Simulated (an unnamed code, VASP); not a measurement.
## One calculation of Si4Hg, two programs

File INCAR:

```
PREC     = Accurate       # precision mode
ENCUT    = 500            # plane-wave cutoff, eV
EDIFF    = 1E-7           # SCF threshold, eV
ISMEAR   = 0              # smearing method
SIGMA    = 0.1            # smearing width, eV
LREAL    = F              # projectors in reciprocal space
LASPH    = T              # aspherical terms in the spheres
NELM     = 120            # most SCF steps
ALGO     = Normal         # electronic algorithm
ISIF     = 3              # what is computed and relaxed
LWAVE    = F              # write WAVECAR
LCHARG   = F              # write CHGCAR
GGA      = PE             # functional
IBRION   = 2              # ionic algorithm
NSW      = 90             # ionic steps
EDIFFG   = -0.04          # ionic threshold
GGA_COMPAT= F            
NELMIN   = 4
```

The input KPOINTS:

```
regular mesh
0
Gamma
  6 6 4
```

File POSCAR:

```
Si4Hg
1.0
    1.9571792000     -3.3487103300      0.0000000000
    1.9571792000      3.3487103300      0.0000000000
    0.0000000000      0.0000000000      6.9293238600
Si Hg
4 1
Direct
    0.0000000000      0.5000000000      0.8086477500
    0.5000000000      0.0000000000      0.1913522500
    0.0000000000      0.5000000000      0.1913522500
    0.5000000000      0.0000000000      0.8086477500
    0.5000000000      0.5000000000      0.5000000000
```

Input for the unnamed code:

```yaml
crystal:
  lattice:
    - [1.9571792, -3.34871033, 0.0]
    - [1.9571792, 3.34871033, 0.0]
    - [0.0, 0.0, 6.92932386]
  atoms:
    - { symbol: Si, position: [0.0, 0.5, 0.80864775] }
    - { symbol: Si, position: [0.5, 0.0, 0.19135225] }
    - { symbol: Si, position: [0.0, 0.5, 0.19135225] }
    - { symbol: Si, position: [0.5, 0.0, 0.80864775] }
    - { symbol: Hg, position: [0.5, 0.5, 0.5] }
basis:
  ecutwfc: 420
kpoints:
  mp_grid: { grid: [6, 6, 4] }
hamiltonian:
  xc: pbe
scf:
  occupations: { method: gaussian, width: 0.1 }
  lower_state_search: "off"
output:
  forces: true
  stress: true
  eigenvalues: true
relax:
  adjacent_minimum: "off"
  f_tol: 0.04
  max_steps: 70
  cell: { stress_tol: 0.4 }
```

Alike in both runs: task relaxation of cell and atoms; functional PBE; k mesh 6 × 6 × 4; occupations gaussian, width 0.1 eV; no spin polarisation.

```csv
,VASP,unnamed code
version,VASP 6.6.1,unnamed code
potentials or method,"VASP PAW PBE potentials, release 64 (Si, Hg)","scalar-relativistic, plane waves, PAW"
plane-wave cutoff (eV),500,420
valence electrons in the cell,28,36
```

The unnamed code gave:

* gap on the k mesh at the Fermi level, each at its own relaxed structure (eV): none
* relaxed volume (Å³/atom): 19.07
* relaxed length of the cell vector where the two differ most in proportion (Å): 7.589

Which values does VASP return?

gap on the k mesh at the Fermi level, each at its own relaxed structure (eV): none; relaxed volume (Å³/atom): 19.01; relaxed length of the cell vector where the two differ most in proportion (Å): 7.649.

A gap of «none» marks a metal or a gap that the smearing closes. VASP's potentials hold 28 valence electrons a cell and the unnamed code's 36, so a difference there can come from the potentials and not from the codes.

Neither program's run includes spin-orbit coupling.

Run times:

- unnamed code: 97 s of wall time on 1 thread of an Arm Neoverse V1, started by `dft run input.yaml --threads 1 --pin off --max-ram 2560MiB --backend cpu --events-out ev --progress --plain --runs-dir out`.

Each time is that of a single run on a host shared with other jobs, which can slow it. The unnamed code's time covers its whole relaxation, of 19 steps. The unnamed code was a development build. These times show the scale of the cost.
